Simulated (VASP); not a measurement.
A run of VASP 6.6.1 is set up as follows.

INCAR

```
  ALGO = Normal
  EDIFF = 1E-6
  ENCUT = 520
  GGA = PE
  ISIF = 2
  ISMEAR = -1
  LASPH = True
  LCHARG = False
  LREAL = False
  LWAVE = False
  NBANDS = 50
  NELM = 80
  PREC = Accurate
  SIGMA = 0.02
```

File KPOINTS:

```
k-points
0
Gamma
  6 6 4
```

POSCAR

```
SnO
1.0
    2.6812433235     -2.6812165609      0.0000000000
    2.6812433235      2.6812165609      0.0000000000
    0.0000000000      0.0000000000      9.5392787431
Sn O
4 4
Direct
   -0.0003025172      0.0003025172     -0.0012670949
    0.0003025172     -0.0003025172      0.4987329051
    0.5003025172      0.4996974828      0.2582670949
    0.4996974828      0.5003025172      0.7582670949
    1.0002998970      0.4997001030      0.3785000000
   -0.0002998970      0.5002998970      0.8785000000
    0.5002998970     -0.0002998970      0.3785000000
    0.4997001030      1.0002998970      0.8785000000
```

Potentials or basis: VASP PAW PBE potentials, release 64 (Sn_d, O).

Run with:

```console
$ cat potpaw_PBE.64/Sn_d/POTCAR potpaw_PBE.64/O/POTCAR > POTCAR
$ mpirun -np 1 vasp_std > vasp.out
```

Task: What does it give for the largest force?

Result: 0.587 eV/Å.

Task: Estimate the pressure.

Result: 5.7 GPa.

Task: Estimate the band gap on the k mesh.

Result: Zero (bands 40 and 41 overlap by 0.05 eV).

Stress tensor (GPa, compression positive):
```
6.00 0.00 0.00
0.00 6.00 0.00
0.00 0.00 4.97
```

Caveat: the cell stands under pressure; semilocal functionals underestimate gaps, and a narrow one can read as zero; spin-orbit coupling is left out, which moves the levels of the heavy elements.

Cost: the PBE single point behind this (8 atoms in its input) took 2.5 min of wall time on one MPI rank of Intel Xeon 6975P-C (Granite Rapids). The host was shared with other jobs, which can slow a run.
